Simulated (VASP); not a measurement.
# HgTe (R3m) in VASP: a series of runs, part 2 of 2

VASP 6.6.1. The steps go on from the part before.

## (3) Single point, PBE

Input file INCAR:

```
SYSTEM = HgTe
PREC     = Accurate       ! precision mode
ENCUT    = 520            ! plane-wave cutoff, eV
EDIFF    = 1E-6           ! SCF threshold, eV
ISMEAR   = 0              ! smearing method
SIGMA    = 0.15           ! smearing width, eV
LREAL    = .FALSE.        ! projectors in reciprocal space
LASPH    = .TRUE.         ! aspherical terms in the spheres
NELM     = 100            ! most SCF steps
ALGO     = Normal         ! electronic algorithm
ISIF     = 2              ! what is computed and relaxed
LWAVE    = .FALSE.        ! write WAVECAR
LCHARG   = .TRUE.         ! write CHGCAR
GGA      = PE             ! functional
LELF     = .TRUE.         ! ELF
LVHAR    = .TRUE.       
NBANDS   = 16             ! bands
```

Input file KPOINTS:

```
regular mesh
0
G
  14 14 14
  0 0 0
```

Input file POSCAR:

```
HgTe
1.0
   -1.0191684948      2.8027133608      2.8027133608
    2.8027133608     -1.0191684948      2.8027133608
    2.8027133608      2.8027133608     -1.0191684948
Hg Te
1 1
Direct
    0.0000000000      0.0000000000      0.0000000000
    0.7500000000      0.7500000000      0.7500000000
```

Potentials or basis: VASP PAW PBE potentials, release 64 (Hg, Te).

Command:

```
$ cat potpaw_PBE.64/Hg/POTCAR potpaw_PBE.64/Te/POTCAR > POTCAR
$ mpirun -np 1 vasp_std > vasp.out
```

OUTCAR:

```text
SYSTEM = HgTe
   PREC = Accurate
   ENCUT = 520
   EDIFF = 1E-6
   ISMEAR = 0
   LREAL = .FALSE.
   LASPH = .TRUE.
   NELM = 100
   ISIF = 2
   GGA = PE

 ion  position               nearest neighbor table
   1  0.000  0.000  0.000-   2 1.99   2 3.19   2 3.19   2 3.19
   2  0.750  0.750  0.750-   1 1.99   1 3.19   1 3.19   1 3.19

  LATTYP: Found a trigonal (rhomboedric) cell.
 ALAT       =     4.0925675054
 COS(alpha) =     0.1279069768

  Lattice vectors:

 A1 = (  -1.0191684948,   2.8027133608,   2.8027133608)
 A2 = (   2.8027133608,  -1.0191684948,   2.8027133608)
 A3 = (   2.8027133608,   2.8027133608,  -1.0191684948)

Analysis of symmetry for initial positions (statically):
=====================================================================
 Subroutine PRICEL returns:
 Original cell was already a primitive cell.

 Routine SETGRP: Setting up the symmetry group for a
 trigonal (rhombohedral) supercell.

 Subroutine GETGRP returns: Found  6 space group operations
 (whereof  6 operations were pure point group operations)
 out of a pool of 12 trial point group operations.

The static configuration has the point symmetry C_3v.

Analysis of symmetry for dynamics (positions and initial velocities):
=====================================================================
 Subroutine PRICEL returns:
 Original cell was already a primitive cell.

 Routine SETGRP: Setting up the symmetry group for a
 trigonal (rhombohedral) supercell.

 Subroutine GETGRP returns: Found  6 space group operations
 (whereof  6 operations were pure point group operations)
 out of a pool of 12 trial point group operations.

The dynamic configuration has the point symmetry C_3v.

 Subroutine INISYM returns: Found  6 space group operations
 (whereof  6 operations are pure point group operations),
 and found     1 'primitive' translations

[... 113 lines left out ...]
     AMIX     =   0.40;   BMIX     =  1.00
     AMIX_MAG =   1.60;   BMIX_MAG =  1.00
  volume/ion in A,a.u.               =      33.50       226.04
  Fermi-wavevector in a.u.,A,eV,Ry     =   1.056399  1.996305 15.183815  1.115979
  Thomas-Fermi vector in A             =   2.191633
   LORBIT       =      0    0 simple, 1 ext, 2 COOP (PROOUT), +10 PAW based schemes
   GGA     = PE    functional components
   LHFCALC =     F    Hartree Fock is set to
   AEXX    =    0.0000 exact exchange contribution
   IVDW    =     0    specifies the selected vdW correction
   LEPSILON=     F    determine dielectric tensor
   LRPA    =     F    only Hartree local field effects (RPA)
 non-spin polarized calculation
 Gauss-broadening in eV      SIGMA  =   0.15
  energy-cutoff  :      520.00
  volume of cell :       66.99
 maximum number of plane-waves:      1822
   NGX = 15   NGY = 15   NGZ = 15

 number of electron      18.0000007 magnetization

 Free energy of the ion-electron system (eV)
  ---------------------------------------------------
  ext. energy  EPLUGINS =         0.00000000
  ---------------------------------------------------
  free energy    TOTEN  =         2.70346024 eV

  energy without entropy =        2.71166382  energy(sigma->0) =        2.70756203

 E-fermi :   3.4435     XC(G=0):  -8.7125

 val. band max:        3.4313927571   @ k =   0.5000  -0.0000  -0.0000
 cond. band min:       3.4980695670   @ k =  -0.4286   0.5000   0.3571
 fundamental gap:      0.0666768099
 Fermi energy:         3.4434980455

 k-point     1 :       0.0000    0.0000    0.0000
  band No.  band energies     occupation
      1     -10.3163      2.00000
      2      -5.8013      2.00000
      3      -5.8013      2.00000
      4      -5.4931      2.00000
      5      -4.3458      2.00000
      6      -4.3458      2.00000
[... 433 lines left out ...]
      3      -5.6662      2.00000
      4      -5.2532      2.00000
      5      -4.3682      2.00000
      6      -4.3123      2.00000
[... 8 lines left out ...]
     15      12.8401      0.00000
     16      13.6062      0.00000

 [... further k-points ...]

------------------------ aborting loop because EDIFF is reached ----------------------------------------

  FORCE on cell =-STRESS in cart. coord.  units (eV):
  Direction    XX          YY          ZZ          XY          YZ          ZX
  --------------------------------------------------------------------------------------
  -------------------------------------------------------------------------------------
  Total       17.3262741     17.3262741     17.3262741     16.8661008     16.8661008     16.8661008
  in kB      414.3837769    414.3837769    414.3837769    403.3780437    403.3780437    403.3780437
  external PRESSURE =     414.3837769 kB  Pullay stress =       0.0000000 kB

 VOLUME and BASIS-vectors are now :
 -----------------------------------------------------------------------------
  energy-cutoff  :      520.00
  volume of cell :       66.99
      direct lattice vectors                 reciprocal lattice vectors
    -1.019168495  2.802713361  2.802713361    -0.101753247  0.159897960  0.159897960
     2.802713361 -1.019168495  2.802713361     0.159897960 -0.101753247  0.159897960
     2.802713361  2.802713361 -1.019168495     0.159897960  0.159897960 -0.101753247

 POSITION                                       TOTAL-FORCE (eV/Angst)
 -----------------------------------------------------------------------------------
      0.00000      0.00000      0.00000        13.824516     13.824516     13.824516
      3.43969      3.43969      3.43969       -13.824516    -13.824516    -13.824516
 -----------------------------------------------------------------------------------
    total drift:                               -0.000208     -0.000208     -0.000208

  FREE ENERGIE OF THE ION-ELECTRON SYSTEM (eV)
  ---------------------------------------------------
  free  energy   TOTEN  =         2.7034602431 eV

  energy  without entropy=        2.7116638179  energy(sigma->0) =        2.70756203
```

OSZICAR:

```text
N       E                     dE             d eps       ncg     rms          rms(c)
DAV:   1     0.114270744513E+03    0.11427E+03   -0.81127E+03  9256   0.973E+02
DAV:   2     0.590238598882E+01   -0.10837E+03   -0.10205E+03 11280   0.235E+02
DAV:   3     0.207023519588E+01   -0.38322E+01   -0.38256E+01 11488   0.450E+01
DAV:   4     0.203400977129E+01   -0.36225E-01   -0.36224E-01 13872   0.422E+00
DAV:   5     0.203393770708E+01   -0.72064E-04   -0.72064E-04 11896   0.188E-01    0.187E+01
DAV:   6     0.265306731559E+01    0.61913E+00   -0.97530E-01 10152   0.123E+01    0.124E+01
DAV:   7     0.269240452473E+01    0.39337E-01   -0.42302E-01 10712   0.428E+00    0.304E+00
DAV:   8     0.270320091051E+01    0.10796E-01   -0.75824E-02  9504   0.294E+00    0.101E+00
DAV:   9     0.270336516959E+01    0.16426E-03   -0.61308E-03 11088   0.989E-01    0.192E-01
DAV:  10     0.270347737690E+01    0.11221E-03   -0.58071E-04 10744   0.261E-01    0.614E-02
DAV:  11     0.270345580910E+01   -0.21568E-04   -0.15283E-04 10912   0.918E-02    0.411E-02
DAV:  12     0.270346043307E+01    0.46240E-05   -0.14758E-05 10176   0.414E-02    0.290E-02
DAV:  13     0.270346024307E+01   -0.19000E-06   -0.33256E-06 10296   0.127E-02
   1 F= 0.27034602E+01 E0= 0.27075620E+01  d E =-.820357E-02
```

stdout:

```text
POSCAR found type information on POSCAR HgTe
 POSCAR found :  2 types and       2 ions
 scaLAPACK will be used
 LDA part: xc-table for (Slater+PW92), standard interpolation
 POSCAR, INCAR and KPOINTS ok, starting setup
 FFT: planning ... GRIDC
 FFT: planning ... GRID_SOFT
 FFT: planning ... GRID
 WAVECAR not read
 entering main loop
```

It took 2.6 min on 1 thread of Intel Xeon Platinum 8488C (Sapphire Rapids), shared host; peak memory 0.42 GiB.

Results:

| Property | Result |
| --- | --- |
| Free energy | 2.7035 eV |
| Pressure | 41.4 GPa |
| Largest force | 23.945 eV/Å |
| Band gap on the k mesh | zero (band 9 reaches 3.43 eV, above the bottom of band 10 at 2.95 eV) |

Forces in eV/Å, atoms in the order of the input:
```
Hg   13.825  13.825  13.825
Te  -13.825 -13.825 -13.825
```

Caveat: spin-orbit coupling is left out, which moves the levels of the heavy elements; forces of over 1 eV/Å act on the atoms, so gaps and moduli don't describe the material at rest.

## (4) Single point, PBE

Input file INCAR:

```
ALGO = Normal ; EDIFF = 1E-6
ENCUT = 520 ; GGA = PE
ISIF = 2 ; ISMEAR = 0
LASPH = T ; LCHARG = F
LREAL = F ; LWAVE = F
NBANDS = 16 ; NELM = 100
PREC = Accurate ; SIGMA = 0.15
```

Input file KPOINTS:

```
k-points
0
Gamma
  14 14 14
```

Input file POSCAR:

```
HgTe
1.0
   -0.3402943193      3.0626488740      3.0626488740
    3.0626488740     -0.3402943193      3.0626488740
    3.0626488740      3.0626488740     -0.3402943193
Hg Te
1 1
Direct
    0.0000000000      0.0000000000      0.0000000000
    0.7500000000      0.7500000000      0.7500000000
```

Potentials or basis: VASP PAW PBE potentials, release 64 (Hg, Te).

Command:

```
$ cat potpaw_PBE.64/Hg/POTCAR potpaw_PBE.64/Te/POTCAR > POTCAR
$ mpirun -np 1 vasp_std > vasp.out
```

OUTCAR:

```text
EDIFF = 1E-6
   ENCUT = 520
   GGA = PE
   ISIF = 2
   ISMEAR = 0
   LASPH = T
   LREAL = F
   NELM = 100
   PREC = Accurate

 ion  position               nearest neighbor table
   1  0.000  0.000  0.000-   2 2.50   2 2.90   2 2.90   2 2.90
   2  0.750  0.750  0.750-   1 2.50   1 2.90   1 2.90   1 2.90

  LATTYP: Found a trigonal (rhomboedric) cell.
 ALAT       =     4.3445870315
 COS(alpha) =     0.3865030675

  Lattice vectors:

 A1 = (  -0.3402943193,   3.0626488740,   3.0626488740)
[... 641 lines left out ...]

------------------------ aborting loop because EDIFF is reached ----------------------------------------

  FORCE on cell =-STRESS in cart. coord.  units (eV):
  Direction    XX          YY          ZZ          XY          YZ          ZX
  --------------------------------------------------------------------------------------
  -------------------------------------------------------------------------------------
  Total        2.9200472      2.9200472      2.9200472      2.6626349      2.6626349      2.6626349
  in kB       69.8372984     69.8372984     69.8372984     63.6808996     63.6808996     63.6808996
  external PRESSURE =      69.8372984 kB  Pullay stress =       0.0000000 kB

 VOLUME and BASIS-vectors are now :
 -----------------------------------------------------------------------------
  energy-cutoff  :      520.00
  volume of cell :       66.99
      direct lattice vectors                 reciprocal lattice vectors
    -0.340294319  3.062648874  3.062648874    -0.138288596  0.155574670  0.155574670
     3.062648874 -0.340294319  3.062648874     0.155574670 -0.138288596  0.155574670
     3.062648874  3.062648874 -0.340294319     0.155574670  0.155574670 -0.138288596

 POSITION                                       TOTAL-FORCE (eV/Angst)
 -----------------------------------------------------------------------------------
      0.00000      0.00000      0.00000         1.334861      1.334861      1.334861
      4.33875      4.33875      4.33875        -1.334861     -1.334861     -1.334861
 -----------------------------------------------------------------------------------
    total drift:                                0.000159      0.000159      0.000159

  FREE ENERGIE OF THE ION-ELECTRON SYSTEM (eV)
  ---------------------------------------------------
  free  energy   TOTEN  =        -3.1801599137 eV

  energy  without entropy=       -3.1797291544  energy(sigma->0) =       -3.17994453
```

stdout:

```text
POSCAR found type information on POSCAR HgTe
 POSCAR found :  2 types and       2 ions
 scaLAPACK will be used
 LDA part: xc-table for (Slater+PW92), standard interpolation
 POSCAR, INCAR and KPOINTS ok, starting setup
 FFT: planning ... GRIDC
 FFT: planning ... GRID_SOFT
 FFT: planning ... GRID
 WAVECAR not read
 entering main loop
```

Wall time 2.4 min (1 thread of Intel Xeon Platinum 8488C (Sapphire Rapids), shared host); peak memory 0.42 GiB.

Results:

```
Free energy   : -3.1802 eV
Pressure      : 7.0 GPa
Largest force : 2.312 eV/Å
```

Forces on the atoms (eV/Å):
```
Hg   1.335  1.335  1.335
Te  -1.335 -1.335 -1.335
```

Stress tensor (GPa, compression positive):
```
6.98 6.37 6.37
6.37 6.98 6.37
6.37 6.37 6.98
```

Levels at points of the mesh, in eV from the Fermi level:
```
           k point  band 5  band 6  band 7  band 8  band 9  band 10  band 11  band 12  band 13  band 14
(0.00, 0.00, 0.00)   -7.00   -7.00   -1.20   -0.17   -0.17     0.40     3.62     3.62     5.75     6.70
(0.50, 0.00, 0.00)   -6.97   -6.69   -5.53   -0.85   -0.84     0.92     4.60     5.81     6.75     7.89
(0.50, 0.50, 0.00)   -7.01   -6.54   -5.54   -2.80   -1.78     1.50     2.81     7.27     8.51     9.40
(0.50, 0.50, 0.50)   -7.04   -6.77   -5.62   -1.65   -1.65    -0.04     4.45     4.45     6.44     8.94
```

Caveat: spin-orbit coupling is left out, which moves the levels of the heavy elements; forces of over 1 eV/Å act on the atoms, so gaps and moduli don't describe the material at rest.

## (5) Overview

```csv
cell,gap on the mesh (eV),pressure (GPa),largest force (eV/Å)
"a = 5.236 Å, angles 45.7°, 2 atoms",none,11.8,1.46
"a = 4.093 Å, angles 82.7°, 2 atoms",none,41.4,23.94
"a = 4.345 Å, angles 67.3°, 2 atoms",-,7.0,2.31
```

Alike in all rows: task single point; level PBE; potentials or basis VASP PAW PBE potentials, release 64 (Hg, Te); no spin polarisation; k mesh 14 × 14 × 14; cutoff (eV) 520; smearing gaussian 0.15 eV.

Caveats: spin-orbit coupling is left out, which moves the levels of the heavy elements; forces of over 1 eV/Å act on the atoms, so gaps and moduli don't describe the material at rest.

Total energies depend on the potentials used, so only differences within one code and one set of settings carry meaning.
